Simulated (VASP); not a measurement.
La: single point with PBE

Crystal: La.

```
CELL_PARAMETERS angstrom
3.31667 0.00000 0.00000
0.00000 3.31667 0.00000
0.00000 0.00000 3.31667
ATOMIC_POSITIONS crystal
La 0.00000 0.00000 0.00000
```

This isn't the form of La at room conditions, which is double hcp.

```yaml
Program: VASP 6.6.1
Task: single point
Functional: PBE
Potentials_or_basis: VASP PAW PBE potentials, release 64 (La)
Cutoff: 520 eV
k_mesh: 11 × 11 × 11
Occupations: fermi-dirac, width 0.08 eV
Spin: no spin polarisation
Dipole_correction: no
Further_INCAR_settings: ALGO = Normal; EDIFF = 1e-07; NBANDS = 12
```

```
Pressure               : 0.2 GPa
Band gap on the k mesh : zero (an odd number of electrons rules out a gap without spin polarisation)
```

Levels at points of the mesh, in eV from the Fermi level:
| k point | band 2 | band 3 | band 4 | band 5 | band 6 | band 7 | band 8 | band 9 | band 10 | band 11 |
| --- | --- | --- | --- | --- | --- | --- | --- | --- | --- | --- |
| (0.00, 0.00, 0.00) | -15.80 | -15.80 | -15.80 | -2.83 | -1.12 | -1.12 | 1.91 | 1.91 | 1.91 | 2.12 |

Run time: 53 s on 1 thread of Oxide Virtual Turin-like Processor (shared host), peak memory 0.15 GiB.

Caveat: spin-orbit coupling is left out, which moves the levels of the heavy elements.
